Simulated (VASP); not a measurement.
Write the native input for VASP 6.6.1 that does the following.

```yaml
Task: single point
Functional: PBE0
Potentials_or_basis: VASP PAW PBE potentials, release 64 (C)
Cutoff: 520 eV
k_mesh: 8 × 8 × 8
Occupations: gaussian, width 0.01 eV
Spin: no spin polarisation
Dipole_correction: no
Grid_for_exact_exchange_PRECFOCK: Normal
Further_INCAR_settings: ALGO = Normal; EDIFF = 1e-06; NBANDS = 11
Share_of_exact_exchange: 0.25
```

C:

```
C
1.0
     0.00000    1.77690    1.77690
     1.77690    0.00000    1.77690
     1.77690    1.77690    0.00000
C
2
Cartesian
  0.0000 0.0000 0.0000
  0.8885 0.8885 0.8885
```

One way to write it, as run:

POSCAR

```
C
1.0
    0.0000000000      1.7769046136      1.7769046136
    1.7769046136      0.0000000000      1.7769046136
    1.7769046136      1.7769046136      0.0000000000
C
2
Direct
    0.0000000000      0.0000000000      0.0000000000
    0.2500000000      0.2500000000      0.2500000000
```

INCAR.step1

```
PREC     = Accurate       # precision mode
ENCUT    = 520            # plane-wave cutoff, eV
EDIFF    = 1E-5           # SCF threshold, eV
ISMEAR   = 0              # smearing method
SIGMA    = 0.01           # smearing width, eV
LREAL    = False          # projectors in reciprocal space
LASPH    = True           # aspherical terms in the spheres
NELM     = 60             # most SCF steps
ALGO     = Normal         # electronic algorithm
ISIF     = 2              # what is computed and relaxed
LWAVE    = True           # write WAVECAR
LCHARG   = False          # write CHGCAR
GGA      = PE             # functional
NBANDS   = 11             # bands
```

INCAR.step2

```
PREC     = Accurate       # precision mode
ENCUT    = 520            # plane-wave cutoff, eV
EDIFF    = 1E-6           # SCF threshold, eV
ISMEAR   = 0              # smearing method
SIGMA    = 0.01           # smearing width, eV
LREAL    = False          # projectors in reciprocal space
LASPH    = True           # aspherical terms in the spheres
NELM     = 60             # most SCF steps
ALGO     = Normal         # electronic algorithm
ISIF     = 2              # what is computed and relaxed
LWAVE    = False          # write WAVECAR
LCHARG   = False          # write CHGCAR
GGA      = PE             # functional
LHFCALC  = True           # exact exchange
AEXX     = 0.25           # exact-exchange fraction
PRECFOCK = Normal       
ISTART   = 1            
NBANDS   = 11             # bands
```

KPOINTS

```
regular mesh
0
Gamma
  8 8 8
```

Potentials or basis: VASP PAW PBE potentials, release 64 (C).

Command:

```console
$ cat potpaw_PBE.64/C/POTCAR > POTCAR
$ cp INCAR.step1 INCAR
$ mpirun -np 1 vasp_std > vasp.out
$ cp INCAR.step2 INCAR
$ mpirun -np 1 vasp_std > vasp.out
```

Results of the run:

```yaml
Pressure: -2.5 GPa
Band_gap_on_the_k_mesh: 6.07 eV (least direct gap 7.75 eV)
```

Caveat: the PAW data sets were made with another functional, which shifts forces and pressure a little.

Run time: 8.2 min on 1 thread of Intel(R) Xeon(R) Platinum 8375C CPU @ 2.90GHz (Ice Lake), on a shared host, peak memory 0.13 GiB.
